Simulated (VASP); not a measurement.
# Mo3W (P4/mmm) in VASP: a series of runs

The runs below take Mo3W through single point, with PBE.

Program: VASP 6.6.1. These are calculated values, not measurements. Logs are shortened: lines on timing, memory, paths and dates and some standing lists are left out, and cuts for length are marked.

**1. The cell of the first run**

It takes space group P4/mmm (No. 123, tetragonal). Conventional cell: a = 3.166 Å, b = 3.166 Å, c = 6.337 Å, α = 90.00°, β = 90.00°, γ = 90.00°. Mo (site symmetry 4mm) has 10 Mo at 2.74 to 3.18 Å and 4 W at 2.74 Å within 3.6 Å. Mo (site symmetry 4/mmm) has 12 Mo at 2.74 to 3.17 Å and 2 W at 3.17 Å within 3.6 Å. Within 3.6 Å of W (site symmetry 4/mmm) lie 10 Mo at 2.74 to 3.17 Å and 4 W at 3.17 Å.

**2. Single point, PBE**

Input file INCAR:

```
ALGO     = Fast           # electronic algorithm
EDIFF    = 1E-6           # SCF threshold, eV
ENCUT    = 520            # plane-wave cutoff, eV
GGA      = PE             # functional
ISIF     = 2              # what is computed and relaxed
ISMEAR   = 0              # smearing method
LASPH    = True           # aspherical terms in the spheres
LCHARG   = False          # write CHGCAR
LREAL    = False          # projectors in reciprocal space
LWAVE    = False          # write WAVECAR
NBANDS   = 36             # bands
NELM     = 80             # most SCF steps
PREC     = Accurate       # precision mode
SIGMA    = 0.1            # smearing width, eV
```

Input file KPOINTS:

```
k-points
0
Gamma
  14 14 8
```

Input file POSCAR:

```
Mo3W
1.0
    3.1659417000      0.0000000000      0.0000000000
    0.0000000000      3.1659417000      0.0000000000
    0.0000000000      0.0000000000      6.3365004000
Mo W
3 1
Direct
    0.0000000000      0.0000000000      0.7506730000
    0.5000000000      0.5000000000      0.0000000000
    0.0000000000      0.0000000000      0.2493270000
    0.5000000000      0.5000000000      0.5000000000
```

Potentials or basis: VASP PAW PBE potentials, release 64 (Mo_sv, W_sv).

Started as:

```bash
cat potpaw_PBE.64/Mo_sv/POTCAR potpaw_PBE.64/W_sv/POTCAR > POTCAR
mpirun -np 1 vasp_std > vasp.out
```

OUTCAR:

```text
EDIFF = 1E-6
   ENCUT = 520
   GGA = PE
   ISIF = 2
   ISMEAR = 0
   LASPH = True
   LREAL = False
   NELM = 80
   PREC = Accurate

 ion  position               nearest neighbor table
   1  0.000  0.000  0.751-   2 2.74   2 2.74   2 2.74   2 2.74   4 2.74   4 2.74   4 2.74   4 2.74
                             3 3.16   3 3.18
   2  0.500  0.500  0.000-   1 2.74   3 2.74   1 2.74   3 2.74   1 2.74   3 2.74   1 2.74   3 2.74
                             4 3.17   4 3.17
   3  0.000  0.000  0.249-   2 2.74   2 2.74   2 2.74   2 2.74   4 2.74   4 2.74   4 2.74   4 2.74
                             1 3.16   1 3.18
   4  0.500  0.500  0.500-   1 2.74   3 2.74   1 2.74   3 2.74   1 2.74   3 2.74   1 2.74   3 2.74
                             2 3.17   2 3.17

  LATTYP: Found a simple tetragonal cell.
 ALAT       =     3.1659417000
 C/A-ratio  =     2.0014583339

  Lattice vectors:

 A1 = (   3.1659417000,   0.0000000000,   0.0000000000)
 A2 = (   0.0000000000,   3.1659417000,   0.0000000000)
 A3 = (   0.0000000000,   0.0000000000,   6.3365004000)

Analysis of symmetry for initial positions (statically):
=====================================================================
 Subroutine PRICEL returns:
 Original cell was already a primitive cell.

 Routine SETGRP: Setting up the symmetry group for a
 simple tetragonal supercell.

 Subroutine GETGRP returns: Found 16 space group operations
 (whereof 16 operations were pure point group operations)
 out of a pool of 16 trial point group operations.

The static configuration has the point symmetry D_4h.

Analysis of symmetry for dynamics (positions and initial velocities):
=====================================================================
 Subroutine PRICEL returns:
 Original cell was already a primitive cell.

 Routine SETGRP: Setting up the symmetry group for a
 simple tetragonal supercell.

 Subroutine GETGRP returns: Found 16 space group operations
 (whereof 16 operations were pure point group operations)
 out of a pool of 16 trial point group operations.

The dynamic configuration has the point symmetry D_4h.

 Subroutine INISYM returns: Found 16 space group operations
 (whereof 16 operations are pure point group operations),
 and found     1 'primitive' translations

----------------------------------------------------------------------------------------

                                     Primitive cell

  volume of cell :      63.5119

  direct lattice vectors                    reciprocal lattice vectors
     3.165941700  0.000000000  0.000000000     0.315861786  0.000000000  0.000000000
     0.000000000  3.165941700  0.000000000     0.000000000  0.315861786  0.000000000
     0.000000000  0.000000000  6.336500400     0.000000000  0.000000000  0.157815819

  length of vectors
     3.165941700  3.165941700  6.336500400     0.315861786  0.315861786  0.157815819

  position of ions in fractional coordinates (direct lattice)
     0.000000000  0.000000000  0.750673000
     0.500000000  0.500000000  0.000000000
     0.000000000  0.000000000  0.249327000
     0.500000000  0.500000000  0.500000000

  ion indices of the primitive-cell ions
   primitive index   ion index
                 1           1
                 2           2
                 3           3
                 4           4

----------------------------------------------------------------------------------------

 KPOINTS: k-points

Automatic generation of k-mesh.
 Grid dimensions read from file:
 generate k-points for:   14   14    8

 Generating k-lattice:

  Cartesian coordinates                     Fractional coordinates (reciprocal lattice)
     0.022561556  0.000000000  0.000000000     0.071428571  0.000000000  0.000000000
     0.000000000  0.022561556  0.000000000     0.000000000  0.071428571  0.000000000
     0.000000000  0.000000000  0.019726977     0.000000000  0.000000000  0.125000000

  Length of vectors
     0.022561556  0.022561556  0.019726977

  Shift w.r.t. Gamma in fractional coordinates (k-lattice)
     0.000000000  0.000000000  0.000000000

 Subroutine IBZKPT returns following result:
 ===========================================

 Found    180 irreducible k-points:

 Following reciprocal coordinates:
            Coordinates               Weight
  0.000000  0.000000  0.000000      1.000000
  0.071429  0.000000  0.000000      4.000000
  0.142857  0.000000  0.000000      4.000000
  0.214286  0.000000  0.000000      4.000000
  0.285714  0.000000  0.000000      4.000000
  0.357143  0.000000  0.000000      4.000000
[... 16 lines left out ...]
  0.285714  0.214286  0.000000      8.000000
  0.357143  0.214286  0.000000      8.000000
 [... further k-points ...]
   k-points           NKPTS =    180   k-points in BZ     NKDIM =    180   number of bands    NBANDS=     36
   number of dos      NEDOS =    301   number of ions     NIONS =      4
   total plane-waves  NPLWV =  27648
   dimension x,y,z NGX =    24 NGY =   24 NGZ =   48
   dimension x,y,z NGXF=    48 NGYF=   48 NGZF=   96
   ions per type =               3   1
   NGX,Y,Z   is equivalent  to a cutoff of  12.60, 12.60, 12.59 a.u.
   NGXF,Y,Z  is equivalent  to a cutoff of  25.21, 25.21, 25.19 a.u.
 SYSTEM =  unknown system
   PREC   = accura    normal or accurate (medium, high low for compatibility)
   ISTART =      0    job   : 0-new  1-cont  2-samecut
   ICHARG =      2    charge: 1-file 2-atom 10-const
   ISPIN  =      1    spin polarized calculation?
   LNONCOLLINEAR =      F non collinear calculations
   LSORBIT =      F    spin-orbit coupling
   LASPH  =      T    aspherical Exc in radial PAW
   ENCUT  =  520.0 eV  38.22 Ry    6.18 a.u.   5.89  5.89 11.78*2*pi/ulx,y,z
   NELM   =     80;   NELMIN=  2; NELMDL= -5     # of ELM steps
   EDIFF  = 0.1E-05   stopping-criterion for ELM
   LREAL  =      F    real-space projection
   EDIFFG = 0.1E-04   stopping-criterion for IOM
   NSW    =      0    number of steps for IOM
   IBRION =     -1    ionic relax: 0-MD 1-quasi-New 2-CG
   NFREE  =      0    steps in history (QN), initial steepest desc. (CG)
   ISIF   =      2    stress and relaxation
   ISYM   =      2    0-nonsym 1-usesym 2-fastsym
   POTIM  = 0.5000    time-step for ionic-motion
   TEBEG  =    0.0;   TEEND  =   0.0 temperature during run
   PSTRESS=    0.0 pullay stress
   NELECT =      56.0000    total number of electrons
   NUPDOWN=      -1.0000    fix difference up-down
   EMIN   =  10.00;   EMAX   =-10.00  energy-range for DOS
   EFERMI =   0.00;   METHOD = LEGACY
   ISMEAR =     0;   SIGMA  =   0.10  broadening in eV -4-tet -1-fermi 0-gaus
   EFERMI_NEDOS =   21; number of points for ismear=-14 and -15
   IALGO  =     68    algorithm
   IMIX   =      4    mixing-type and parameters
     AMIX     =   0.40;   BMIX     =  1.00
     AMIX_MAG =   1.60;   BMIX_MAG =  1.00
  volume/ion in A,a.u.               =      15.88       107.15
  Fermi-wavevector in a.u.,A,eV,Ry     =   1.569829  2.966547 33.529705  2.464364
  Thomas-Fermi vector in A             =   2.671653
   LORBIT       =      0    0 simple, 1 ext, 2 COOP (PROOUT), +10 PAW based schemes
   GGA     = PE    functional components
   LHFCALC =     F    Hartree Fock is set to
   AEXX    =    0.0000 exact exchange contribution
   IVDW    =     0    specifies the selected vdW correction
   LEPSILON=     F    determine dielectric tensor
   LRPA    =     F    only Hartree local field effects (RPA)
 non-spin polarized calculation
 RMM-DIIS sequential band-by-band and
 Gauss-broadening in eV      SIGMA  =   0.10
  energy-cutoff  :      520.00
  volume of cell :       63.51
 maximum number of plane-waves:      1736
 NGX is ok and might be reduce to    24

 number of electron      56.0000012 magnetization

 Free energy of the ion-electron system (eV)
  ---------------------------------------------------
  ext. energy  EPLUGINS =         0.00000000
  ---------------------------------------------------
  free energy    TOTEN  =       -45.77993546 eV

  energy without entropy =      -45.76643878  energy(sigma->0) =      -45.77318712

 E-fermi :  12.1277     XC(G=0): -13.3871

 val. band max:       12.1270775867   @ k =   0.5000   0.1429   0.0000
 cond. band min:      12.1289332108   @ k =   0.0714   0.0714   0.1250
 fundamental gap:      0.0018556241
 Fermi energy:        12.1277463479

 k-point     1 :       0.0000    0.0000    0.0000
  band No.  band energies     occupation
      1     -62.0402      2.00000
      2     -49.1055      2.00000
      3     -48.8979      2.00000
      4     -48.7941      2.00000
      5     -26.2796      2.00000
      6     -26.1777      2.00000
[... 28 lines left out ...]
     35      15.4141      0.00000
     36      15.5635      0.00000

 k-point     2 :       0.0714    0.0000    0.0000
  band No.  band energies     occupation
      1     -62.0398      2.00000
      2     -49.1010      2.00000
      3     -48.8968      2.00000
      4     -48.7970      2.00000
      5     -26.2803      2.00000
      6     -26.1902      2.00000
[... 28 lines left out ...]
     35      15.4420      0.00000
     36      15.5982      0.00000

 k-point     3 :       0.1429    0.0000    0.0000
  band No.  band energies     occupation
      1     -62.0385      2.00000
      2     -49.0878      2.00000
      3     -48.8940      2.00000
      4     -48.8055      2.00000
      5     -26.2826      2.00000
      6     -26.2250      2.00000
[... 28 lines left out ...]
     35      15.1470      0.00000
     36      15.2095      0.00000
[... 742 lines left out ...]
 k-point    23 :       0.2857    0.2143    0.0000
  band No.  band energies     occupation
      1     -62.0311      2.00000
      2     -49.0140      2.00000
      3     -48.8775      2.00000
      4     -48.8499      2.00000
      5     -26.3187      2.00000
      6     -26.2749      2.00000
[... 28 lines left out ...]
     35      14.5981      0.00000
     36      14.8877      0.00000

 k-point    24 :       0.3571    0.2143    0.0000
  band No.  band energies     occupation
      1     -62.0292      2.00000
      2     -48.9908      2.00000
      3     -48.8734      2.00000
      4     -48.8658      2.00000
      5     -26.3687      2.00000
      6     -26.2717      2.00000
[... 28 lines left out ...]
     35      14.5656      0.00000
     36      14.9727      0.00000

 [... further k-points ...]
[... 5 lines left out ...]
  --------------------------------------------------------------------------------------
  -------------------------------------------------------------------------------------
  Total        0.1933289      0.1933289      0.1971167      0.0000000      0.0000000      0.0000000
  in kB        4.8769915      4.8769915      4.9725443      0.0000000      0.0000000      0.0000000
  external PRESSURE =       4.9088424 kB  Pullay stress =       0.0000000 kB

 VOLUME and BASIS-vectors are now :
 -----------------------------------------------------------------------------
  energy-cutoff  :      520.00
  volume of cell :       63.51
      direct lattice vectors                 reciprocal lattice vectors
     3.165941700  0.000000000  0.000000000     0.315861786  0.000000000  0.000000000
     0.000000000  3.165941700  0.000000000     0.000000000  0.315861786  0.000000000
     0.000000000  0.000000000  6.336500400     0.000000000  0.000000000  0.157815819

 POSITION                                       TOTAL-FORCE (eV/Angst)
 -----------------------------------------------------------------------------------
      0.00000      0.00000      4.75664         0.000000     -0.000000      0.010476
      1.58297      1.58297      0.00000        -0.000000      0.000000      0.000000
      0.00000      0.00000      1.57986        -0.000000     -0.000000     -0.010476
      1.58297      1.58297      3.16825        -0.000000      0.000000      0.000000
 -----------------------------------------------------------------------------------
    total drift:                                0.000000     -0.000000     -0.000000

  FREE ENERGIE OF THE ION-ELECTRON SYSTEM (eV)
  ---------------------------------------------------
  free  energy   TOTEN  =       -45.7799354608 eV

  energy  without entropy=      -45.7664387770  energy(sigma->0) =      -45.77318712
```

Run time: 6.1 min. Hardware: 1 thread of Intel Xeon Platinum 8375C at 2.90GHz (Ice Lake), shared host; peak memory 0.42 GiB.

Results:

```yaml
Free_energy: -45.7799 eV
Pressure: 0.5 GPa
Largest_force: 0.010 eV/Å
Band_gap_on_the_k_mesh: zero (bands 28 and 29 overlap by 1.90 eV)
```

Forces on the atoms (eV/Å):
```
Mo   0.000  0.000  0.010
Mo   0.000  0.000  0.000
Mo   0.000  0.000 -0.010
W    0.000  0.000  0.000
```

Levels at points of the mesh, in eV from the Fermi level:
```tsv
k point	band 24	band 25	band 26	band 27	band 28	band 29	band 30	band 31	band 32	band 33
(0.00, 0.00, 0.00)	-1.34	-1.34	-1.33	-0.67	-0.67	-0.52	-0.52	0.83	1.08	1.74
(0.50, 0.00, 0.00)	-2.64	-0.69	-0.67	-0.54	-0.53	0.83	1.07	1.33	1.33	1.74
(0.50, 0.50, 0.00)	-2.65	-2.65	-2.65	1.33	1.33	1.69	1.74	2.27	2.28	2.39
(0.00, 0.00, 0.50)	-1.38	-1.30	-1.30	-0.79	-0.64	0.06	0.21	1.48	1.48	1.86
(0.50, 0.00, 0.50)	-2.46	-1.74	-1.71	-1.70	-1.55	0.68	0.70	0.93	0.96	3.14
(0.50, 0.50, 0.50)	-3.37	-0.87	-0.87	-0.56	-0.56	1.94	1.96	2.14	2.29	2.33
```

Caveat: spin-orbit coupling is left out, which moves the levels of the heavy elements.

**3. Single point, PBE (16.35 Å³/atom)**

This run uses another cell than the first one, of 16.35 Å³/atom.

Input file INCAR:

```
PREC     = Accurate       # precision mode
ENCUT    = 520            # plane-wave cutoff, eV
EDIFF    = 1E-7           # SCF threshold, eV
ISMEAR   = 0              # smearing method
SIGMA    = 0.1            # smearing width, eV
LREAL    = False          # projectors in reciprocal space
LASPH    = True           # aspherical terms in the spheres
NELM     = 100            # most SCF steps
ALGO     = Fast           # electronic algorithm
ISIF     = 2              # what is computed and relaxed
LWAVE    = False          # write WAVECAR
LCHARG   = True           # write CHGCAR
GGA      = PE             # functional
LELF     = True           # ELF
LVHAR    = True         
NBANDS   = 36             # bands
```

Input file KPOINTS:

```
Automatic mesh
0
Gamma
  14 14 8
```

Input file POSCAR:

```
Mo3W
1.0
    3.1971048348      0.0000000000      0.0000000000
    0.0000000000      3.1971048348      0.0000000000
    0.0000000000      0.0000000000      6.3999821565
Mo W
3 1
Direct
    0.0000000000      0.0000000000      0.7504237305
    0.5000000000      0.5000000000      0.0000000000
    0.0000000000      0.0000000000      0.2495762695
    0.5000000000      0.5000000000      0.5000000000
```

Potentials or basis: VASP PAW PBE potentials, release 64 (Mo_sv, W_sv).

Started as:

```bash
cat potpaw_PBE.64/Mo_sv/POTCAR potpaw_PBE.64/W_sv/POTCAR > POTCAR
mpirun -np 1 vasp_std > vasp.out
```

It took 6.8 min on 1 thread of Intel Xeon Platinum 8375C at 2.90GHz (Ice Lake), shared host; peak memory 0.43 GiB.

The run converged. Its results:

```yaml
Free_energy: -45.7405 eV
Pressure: -7.1 GPa
Largest_force: 0.006 eV/Å
Band_gap_on_the_k_mesh: zero (bands 28 and 29 overlap by 1.78 eV)
```

Forces on the atoms (eV/Å):
```
Mo   0.000  0.000  0.006
Mo   0.000  0.000  0.000
Mo   0.000  0.000 -0.006
W    0.000  0.000  0.000
```

Levels at points of the mesh, in eV from the Fermi level:
| k point | band 25 | band 26 | band 27 | band 28 | band 29 | band 30 | band 31 | band 32 |
| --- | --- | --- | --- | --- | --- | --- | --- | --- |
| (0.00, 0.00, 0.00) | -1.28 | -1.27 | -0.64 | -0.64 | -0.50 | -0.50 | 0.81 | 1.05 |
| (0.50, 0.00, 0.00) | -0.66 | -0.65 | -0.52 | -0.51 | 0.81 | 1.04 | 1.23 | 1.23 |
| (0.50, 0.50, 0.00) | -2.58 | -2.58 | 1.24 | 1.24 | 1.62 | 1.67 | 2.18 | 2.19 |
| (0.00, 0.00, 0.50) | -1.24 | -1.24 | -0.75 | -0.61 | 0.09 | 0.24 | 1.42 | 1.42 |
| (0.50, 0.00, 0.50) | -1.70 | -1.67 | -1.66 | -1.50 | 0.66 | 0.68 | 0.90 | 0.94 |
| (0.50, 0.50, 0.50) | -0.88 | -0.88 | -0.58 | -0.58 | 1.86 | 1.89 | 2.05 | 2.20 |

Caveat: the cell stands under tension; spin-orbit coupling is left out, which moves the levels of the heavy elements.

**4. Single point, PBE (16.83 Å³/atom)**

This run uses another cell than the first one, of 16.83 Å³/atom.

Input file INCAR:

```
SYSTEM = Mo3W
PREC = Accurate ; ENCUT = 520
EDIFF = 1E-6 ; ISMEAR = 0
SIGMA = 0.1 ; LREAL = .FALSE.
LASPH = .TRUE. ; NELM = 100
ALGO = Fast ; ISIF = 2
LWAVE = .FALSE. ; LCHARG = .TRUE.
GGA = PE ; LELF = .TRUE.
LVHAR = .TRUE. ; NBANDS = 36
```

Input file KPOINTS:

```
Automatic mesh
0
G
  14 14 8
  0 0 0
```

Input file POSCAR:

```
Mo3W
1.0
    3.2276592841      0.0000000000      0.0000000000
    0.0000000000      3.2276592841      0.0000000000
    0.0000000000      0.0000000000      6.4622802878
Mo W
3 1
Direct
    0.0000000000      0.0000000000      0.7501430065
    0.5000000000      0.5000000000      0.0000000000
    0.0000000000      0.0000000000      0.2498569935
    0.5000000000      0.5000000000      0.5000000000
```

Started as:

```bash
cat potpaw_PBE.64/Mo_sv/POTCAR potpaw_PBE.64/W_sv/POTCAR > POTCAR
mpirun -np 1 vasp_std > vasp.out
```

Wall time 6.7 min (1 thread of Intel Xeon Platinum 8375C at 2.90GHz (Ice Lake), shared host); peak memory 0.44 GiB.

The run converged. Its results:

```yaml
Free_energy: -45.6177 eV
Pressure: -13.5 GPa
Largest_force: 0.005 eV/Å
Band_gap_on_the_k_mesh: zero (bands 28 and 29 overlap by 1.67 eV)
```

Forces in eV/Å, atoms in the order of the input:
```
Mo   0.000  0.000  0.005
Mo   0.000  0.000  0.000
Mo   0.000  0.000 -0.005
W    0.000  0.000  0.000
```

Levels at points of the mesh, in eV from the Fermi level:
```csv
k point,band 26,band 27,band 28,band 29,band 30,band 31
"(0.00, 0.00, 0.00)",-1.21,-0.62,-0.62,-0.48,-0.48,0.79
"(0.50, 0.00, 0.00)",-0.62,-0.50,-0.49,0.79,1.01,1.15
"(0.50, 0.50, 0.00)",-2.51,1.16,1.16,1.56,1.61,2.10
"(0.00, 0.00, 0.50)",-1.19,-0.70,-0.59,0.11,0.27,1.37
"(0.50, 0.00, 0.50)",-1.62,-1.61,-1.46,0.64,0.65,0.87
"(0.50, 0.50, 0.50)",-0.89,-0.60,-0.60,1.79,1.83,1.97
```

Caveat: the cell stands under tension; spin-orbit coupling is left out, which moves the levels of the heavy elements.

**5. Summary**

| cell | further INCAR settings | gap on the mesh (eV) | pressure (GPa) | largest force (eV/Å) |
| --- | --- | --- | --- | --- |
| a = 3.166, b = 3.166, c = 6.337 Å, 4 atoms, atomic positions A | ALGO = Fast; EDIFF = 1e-06; NBANDS = 36 | none | 0.5 | 0.01 |
| a = 3.197, b = 3.197, c = 6.400 Å, 4 atoms, atomic positions B | ALGO = Fast; EDIFF = 1e-07; NBANDS = 36 | none | -7.1 | 0.01 |
| a = 3.228, b = 3.228, c = 6.462 Å, 4 atoms, atomic positions C | ALGO = Fast; EDIFF = 1e-06; NBANDS = 36 | none | -13.5 | - |

Alike in all rows: task single point; level PBE; potentials or basis VASP PAW PBE potentials, release 64 (Mo_sv, W_sv); no spin polarisation; k mesh 14 × 14 × 8; cutoff (eV) 520; smearing gaussian 0.1 eV.

Caveats: spin-orbit coupling is left out, which moves the levels of the heavy elements; the cell stands under tension (at least some runs).

Total energies depend on the potentials used, so only differences within one code and one set of settings carry meaning.
